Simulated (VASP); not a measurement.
Write the native input for VASP 6.6.1 that does the following.

```yaml
Task: single point
Functional: LDA
Potentials_or_basis: VASP PAW LDA potentials, release 64 (Ta_pv, N)
Cutoff: 600 eV
k_mesh: 16 × 16 × 16
Occupations: tetrahedron
Spin: no spin polarisation
Dipole_correction: no
Further_INCAR_settings: ALGO = Normal; EDIFF = 1e-06; NBANDS = 15
```

The structure of TaN lies in POSCAR:

```
TaN
1.0
    0.0000000000      2.1671679693      2.1671679693
    2.1671679693      0.0000000000      2.1671679693
    2.1671679693      2.1671679693      0.0000000000
Ta N
1 1
Direct
    0.5000000000      0.5000000000      0.5000000000
    0.0000000000      0.0000000000      0.0000000000
```

One way to write it, as run:

INCAR

```
SYSTEM = TaN
PREC = Accurate
ENCUT = 600
EDIFF = 1E-6
ISMEAR = -4
SIGMA = 0.15
LREAL = .FALSE.
LASPH = .TRUE.
NELM = 120
ALGO = Normal
ISIF = 2
LWAVE = .FALSE.
LCHARG = .FALSE.
NBANDS = 15
GGA_COMPAT = .FALSE.
```

KPOINTS

```
regular mesh
0
G
  16 16 16
  0 0 0
```

Potentials or basis: VASP PAW LDA potentials, release 64 (Ta_pv, N).

Command:

```console
$ cat potpaw_LDA.64/Ta_pv/POTCAR potpaw_LDA.64/N/POTCAR > POTCAR
$ mpirun -np 1 vasp_std > vasp.out
```

Results of the run:

```json
{"Pressure": "6.3 GPa", "Band gap on the k mesh": "zero (bands 8 and 9 overlap by 4.28 eV)"}
```

Caveat: the cell stands under pressure; spin-orbit coupling is left out, which moves the levels of the heavy elements; tetrahedron occupations give inexact forces and stress in metals.

Run time: 28 s on 1 thread of Intel(R) Xeon(R) Processor (Emerald Rapids), with other jobs on the host, peak memory 0.17 GiB.
